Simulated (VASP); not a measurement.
# C in VASP: single point with PBEsol

Aim: the single point of C with PBEsol.

Everything below comes from runs of VASP 6.6.1. Logs are shortened: lines on timing, memory, paths and dates and some standing lists are left out, and cuts for length are marked.

### Step 1. The cell of the first run

The cell holds a slab with vacuum, 8 atoms: a = 2.456 Å, b = 2.456 Å, c = 62.867 Å, α = 90.00°, β = 90.00°, γ = 120.00°.

### Step 2. Single point, PBEsol

The input, INCAR:

```
PREC = Accurate
ENCUT = 520
EDIFF = 1E-6
ISMEAR = 0
SIGMA = 0.1
LREAL = F
LASPH = T
NELM = 120
ALGO = Normal
ISIF = 2
LWAVE = F
LCHARG = T
LDIPOL = T
IDIPOL = 3
DIPOL = 0.5 0.5 0.500
GGA = PS
LELF = T
LVHAR = T
LVACPOTAV = T
NBANDS = 26
GGA_COMPAT = F
NELMDL = -8
```

The input, KPOINTS:

```
Automatic mesh
0
Gamma
  12 12 1
```

The input, POSCAR:

```
C
1.0
    2.4562275093     -0.0000000029      0.0000000000
   -1.2281137522      2.1271554220      0.0000000000
    0.0000000000      0.0000000000     62.8665390026
C
8
Direct
    0.0000000000      0.0000000000      0.1431604180
    0.6666666667      0.3333333333      0.1431629780
    0.0000000000      0.0000000000      0.4729475998
    0.3333333333      0.6666666667      0.4729450398
    0.0000000000      0.0000000000      0.5270524002
    0.6666666667      0.3333333333      0.5270549602
    0.0000000000      0.0000000000      0.8568395820
    0.3333333333      0.6666666667      0.8568370220
```

Potentials or basis: VASP PAW PBE potentials, release 64 (C).

Started as:

```console
$ cat potpaw_PBE.64/C/POTCAR > POTCAR
$ mpirun -np 1 vasp_std > vasp.out
```

OUTCAR:

```text
PREC = Accurate
   ENCUT = 520
   EDIFF = 1E-6
   ISMEAR = 0
   LREAL = F
   LASPH = T
   NELM = 120
   ISIF = 2
   GGA = PS
   NELMDL = -8

 ion  position               nearest neighbor table
   1  0.000  0.000  0.143-   2 1.42   2 1.42   2 1.42
   2  0.667  0.333  0.143-   1 1.42   1 1.42   1 1.42
   3  0.000  0.000  0.473-   4 1.42   4 1.42   4 1.42
   4  0.333  0.667  0.473-   3 1.42   3 1.42   3 1.42
   5  0.000  0.000  0.527-   6 1.42   6 1.42   6 1.42
   6  0.667  0.333  0.527-   5 1.42   5 1.42   5 1.42
   7  0.000  0.000  0.857-   8 1.42   8 1.42   8 1.42
   8  0.333  0.667  0.857-   7 1.42   7 1.42   7 1.42

  LATTYP: Found a hexagonal cell.
 ALAT       =     2.4562275093
 C/A-ratio  =    25.5947540546

  Lattice vectors:

 A1 = (   2.4562275093,  -0.0000000029,   0.0000000000)
 A2 = (  -1.2281137522,   2.1271554220,   0.0000000000)
 A3 = (   0.0000000000,   0.0000000000,  62.8665390026)

Analysis of symmetry for initial positions (statically):
=====================================================================
 Subroutine PRICEL returns:
 Original cell was already a primitive cell.

 Routine SETGRP: Setting up the symmetry group for a
 hexagonal supercell.

 Subroutine GETGRP returns: Found 12 space group operations
 (whereof 12 operations were pure point group operations)
 out of a pool of 24 trial point group operations.

The static configuration has the point symmetry D_3d.

Analysis of symmetry for dynamics (positions and initial velocities):
=====================================================================
 Subroutine PRICEL returns:
 Original cell was already a primitive cell.

 Routine SETGRP: Setting up the symmetry group for a
 hexagonal supercell.

 Subroutine GETGRP returns: Found 12 space group operations
 (whereof 12 operations were pure point group operations)
 out of a pool of 24 trial point group operations.

The dynamic configuration has the point symmetry D_3d.

 Subroutine INISYM returns: Found 12 space group operations
 (whereof 12 operations are pure point group operations),
 and found     1 'primitive' translations

----------------------------------------------------------------------------------------

                                     Primitive cell

  volume of cell :     328.4637

  direct lattice vectors                    reciprocal lattice vectors
     2.456227509 -0.000000003  0.000000000     0.407128410  0.235055697  0.000000000
    -1.228113752  2.127155422  0.000000000     0.000000001  0.470111394  0.000000000
     0.000000000  0.000000000 62.866539003     0.000000000  0.000000000  0.015906713

  length of vectors
     2.456227509  2.456227509 62.866539003     0.470111394  0.470111394  0.015906713

  position of ions in fractional coordinates (direct lattice)
     0.000000000  0.000000000  0.143160418
     0.666666667  0.333333333  0.143162978
     0.000000000  0.000000000  0.472947600
     0.333333333  0.666666667  0.472945040
     0.000000000  0.000000000  0.527052400
     0.666666667  0.333333333  0.527054960
     0.000000000  0.000000000  0.856839582
     0.333333333  0.666666667  0.856837022

  ion indices of the primitive-cell ions
   primitive index   ion index
                 1           1
                 2           2
                 3           3
                 4           4
                 5           5
                 6           6
                 7           7
                 8           8

----------------------------------------------------------------------------------------

 KPOINTS: Automatic mesh

Automatic generation of k-mesh.
 Grid dimensions read from file:
 generate k-points for:   12   12    1

 Generating k-lattice:

  Cartesian coordinates                     Fractional coordinates (reciprocal lattice)
     0.033927368  0.019587975  0.000000000     0.083333333  0.000000000  0.000000000
     0.000000000  0.039175949  0.000000000     0.000000000  0.083333333  0.000000000
     0.000000000  0.000000000  0.015906713     0.000000000  0.000000000  1.000000000

  Length of vectors
     0.039175950  0.039175949  0.015906713

  Shift w.r.t. Gamma in fractional coordinates (k-lattice)
     0.000000000  0.000000000  0.000000000

 Subroutine IBZKPT returns following result:
 ===========================================

 Found     19 irreducible k-points:

 Following reciprocal coordinates:
            Coordinates               Weight
  0.000000  0.000000  0.000000      1.000000
  0.083333  0.000000  0.000000      6.000000
  0.166667 -0.000000  0.000000      6.000000
  0.250000  0.000000  0.000000      6.000000
  0.333333  0.000000  0.000000      6.000000
  0.416667  0.000000  0.000000      6.000000
[... 11 lines left out ...]
  0.333333  0.250000  0.000000     12.000000
  0.333333  0.333333  0.000000      2.000000
   k-points           NKPTS =     19   k-points in BZ     NKDIM =     19   number of bands    NBANDS=     26
   number of dos      NEDOS =    301   number of ions     NIONS =      8
   total plane-waves  NPLWV = 155520
   dimension x,y,z NGX =    18 NGY =   18 NGZ =  480
   dimension x,y,z NGXF=    36 NGYF=   36 NGZF=  960
   ions per type =               8
   NGX,Y,Z   is equivalent  to a cutoff of  12.18, 12.18, 12.69 a.u.
   NGXF,Y,Z  is equivalent  to a cutoff of  24.37, 24.37, 25.39 a.u.
 SYSTEM =  unknown system
   PREC   = accura    normal or accurate (medium, high low for compatibility)
   ISTART =      0    job   : 0-new  1-cont  2-samecut
   ICHARG =      2    charge: 1-file 2-atom 10-const
   ISPIN  =      1    spin polarized calculation?
   LNONCOLLINEAR =      F non collinear calculations
   LSORBIT =      F    spin-orbit coupling
   LASPH  =      T    aspherical Exc in radial PAW
   ENCUT  =  520.0 eV  38.22 Ry    6.18 a.u.   4.57  4.57116.89*2*pi/ulx,y,z
   NELM   =    120;   NELMIN=  2; NELMDL= -8     # of ELM steps
   EDIFF  = 0.1E-05   stopping-criterion for ELM
   LREAL  =      F    real-space projection
   EDIFFG = 0.1E-04   stopping-criterion for IOM
   NSW    =      0    number of steps for IOM
   IBRION =     -1    ionic relax: 0-MD 1-quasi-New 2-CG
   NFREE  =      0    steps in history (QN), initial steepest desc. (CG)
   ISIF   =      2    stress and relaxation
   ISYM   =      2    0-nonsym 1-usesym 2-fastsym
   POTIM  = 0.5000    time-step for ionic-motion
   TEBEG  =    0.0;   TEEND  =   0.0 temperature during run
   PSTRESS=    0.0 pullay stress
   NELECT =      32.0000    total number of electrons
   NUPDOWN=      -1.0000    fix difference up-down
   EMIN   =  10.00;   EMAX   =-10.00  energy-range for DOS
   EFERMI =   0.00;   METHOD = LEGACY
   ISMEAR =     0;   SIGMA  =   0.10  broadening in eV -4-tet -1-fermi 0-gaus
   EFERMI_NEDOS =   21; number of points for ismear=-14 and -15
   IALGO  =     38    algorithm
   IMIX   =      4    mixing-type and parameters
     AMIX     =   0.40;   BMIX     =  1.00
     AMIX_MAG =   1.60;   BMIX_MAG =  1.00
  volume/ion in A,a.u.               =      41.06       277.07
  Fermi-wavevector in a.u.,A,eV,Ry     =   0.753290  1.423512  7.720575  0.567446
  Thomas-Fermi vector in A             =   1.850696
   LORBIT       =      0    0 simple, 1 ext, 2 COOP (PROOUT), +10 PAW based schemes
   GGA     = PS    functional components
   LHFCALC =     F    Hartree Fock is set to
   AEXX    =    0.0000 exact exchange contribution
   IVDW    =     0    specifies the selected vdW correction
   LEPSILON=     F    determine dielectric tensor
   LRPA    =     F    only Hartree local field effects (RPA)
 non-spin polarized calculation
 Gauss-broadening in eV      SIGMA  =   0.10
  energy-cutoff  :      520.00
  volume of cell :      328.46
 maximum number of plane-waves:      8966
   NGX =  9   NGY =  9   NGZ =233

 number of electron      31.9999991 magnetization

 dipolmoment           0.000000      0.000000     -0.000000 electrons x Angstroem

 Free energy of the ion-electron system (eV)
  ---------------------------------------------------
  ext. energy  EPLUGINS =         0.00000000
  ---------------------------------------------------
  free energy    TOTEN  =       -77.11995642 eV

  energy without entropy =      -77.11525478  energy(sigma->0) =      -77.11760560

 E-fermi :  -2.3808     XC(G=0):  -2.6335

 val. band max:       -2.3810885395   @ k =   0.3333   0.3333   0.0000
 cond. band min:      -2.3806332286   @ k =   0.3333   0.3333   0.0000
 fundamental gap:      0.0004553109
 Fermi energy:        -2.3807834204

 k-point     1 :       0.0000    0.0000    0.0000
  band No.  band energies     occupation
      1     -22.0136      2.00000
      2     -21.9604      2.00000
      3     -21.9604      2.00000
      4     -21.8751      2.00000
      5     -10.5575      2.00000
      6     -10.1099      2.00000
[... 18 lines left out ...]
     25       2.3037      0.00000
     26       2.6708      0.00000

 k-point     2 :       0.0833    0.0000    0.0000
  band No.  band energies     occupation
      1     -21.8475      2.00000
      2     -21.7951      2.00000
      3     -21.7951      2.00000
      4     -21.7105      2.00000
      5     -10.3565      2.00000
      6      -9.9116      2.00000
[... 18 lines left out ...]
     25       2.5323      0.00000
     26       2.8974      0.00000

 k-point     3 :       0.1667   -0.0000    0.0000
  band No.  band energies     occupation
      1     -21.3511      2.00000
      2     -21.3010      2.00000
      3     -21.3009      2.00000
      4     -21.2183      2.00000
      5      -9.7581      2.00000
      6      -9.3219      2.00000
[... 427 lines left out ...]
 k-point    18 :       0.3333    0.2500    0.0000
  band No.  band energies     occupation
      1     -16.2158      2.00000
      2     -16.1914      2.00000
      3     -16.1914      2.00000
      4     -16.1326      2.00000
      5     -14.3442      2.00000
      6     -14.3330      2.00000
[... 18 lines left out ...]
     25       9.0145      0.00000
     26       9.0777      0.00000

 k-point    19 :       0.3333    0.3333    0.0000
  band No.  band energies     occupation
      1     -14.9769      2.00000
      2     -14.9501      2.00000
      3     -14.9501      2.00000
      4     -14.9501      2.00000
      5     -14.9501      2.00000
      6     -14.9318      2.00000
[... 18 lines left out ...]
     25      10.2623      0.00000
     26      10.6068      0.00000

------------------------ aborting loop because EDIFF is reached ----------------------------------------

  FORCE on cell =-STRESS in cart. coord.  units (eV):
  Direction    XX          YY          ZZ          XY          YZ          ZX
  --------------------------------------------------------------------------------------
  -------------------------------------------------------------------------------------
  Total        1.0674842      1.0674842      0.0445378     -0.0000000      0.0000000     -0.0000000
  in kB        5.2069649      5.2069649      0.2172460     -0.0000000      0.0000000     -0.0000000
  external PRESSURE =       3.5437253 kB  Pullay stress =       0.0000000 kB

 VOLUME and BASIS-vectors are now :
 -----------------------------------------------------------------------------
  energy-cutoff  :      520.00
  volume of cell :      328.46
      direct lattice vectors                 reciprocal lattice vectors
     2.456227509 -0.000000003  0.000000000     0.407128410  0.235055697  0.000000000
    -1.228113752  2.127155422  0.000000000     0.000000001  0.470111394  0.000000000
     0.000000000  0.000000000 62.866539003     0.000000000  0.000000000  0.015906713

 POSITION                                       TOTAL-FORCE (eV/Angst)
 -----------------------------------------------------------------------------------
      0.00000      0.00000      9.00000         0.000000      0.000000      0.002732
      1.22811      0.70905      9.00016        -0.000000      0.000000     -0.002706
      0.00000      0.00000     29.73258        -0.000000      0.000000     -0.003519
      0.00000      1.41810     29.73242        -0.000000     -0.000000     -0.021722
      0.00000      0.00000     33.13396         0.000000     -0.000000      0.003519
      1.22811      0.70905     33.13412         0.000000      0.000000      0.021722
      0.00000      0.00000     53.86654        -0.000000     -0.000000     -0.002732
      0.00000      1.41810     53.86638        -0.000000     -0.000000      0.002706
 -----------------------------------------------------------------------------------
    total drift:                                0.000000     -0.000000     -0.000000

  FREE ENERGIE OF THE ION-ELECTRON SYSTEM (eV)
  ---------------------------------------------------
  free  energy   TOTEN  =       -77.1199564163 eV

  energy  without entropy=      -77.1152547807  energy(sigma->0) =      -77.11760560

 vacuum level on the upper side and lower side of the slab         1.916         1.916
```

It took 4.5 min on 1 thread of Intel Xeon 8481C, shared host; peak memory 0.45 GiB.

What came out:

| Item | Value |
| --- | --- |
| Free energy | -77.1200 eV |
| Largest force | 0.022 eV/Å |
| Band gap on the k mesh | zero (filled and empty bands touch) |

Forces on the atoms (eV/Å):
```
C    0.000  0.000  0.003
C    0.000  0.000 -0.003
C    0.000  0.000 -0.004
C    0.000  0.000 -0.022
C    0.000  0.000  0.004
C    0.000  0.000  0.022
C    0.000  0.000 -0.003
C    0.000  0.000  0.003
```

Caveat: the PAW data sets were made with another functional, which shifts forces and pressure a little.
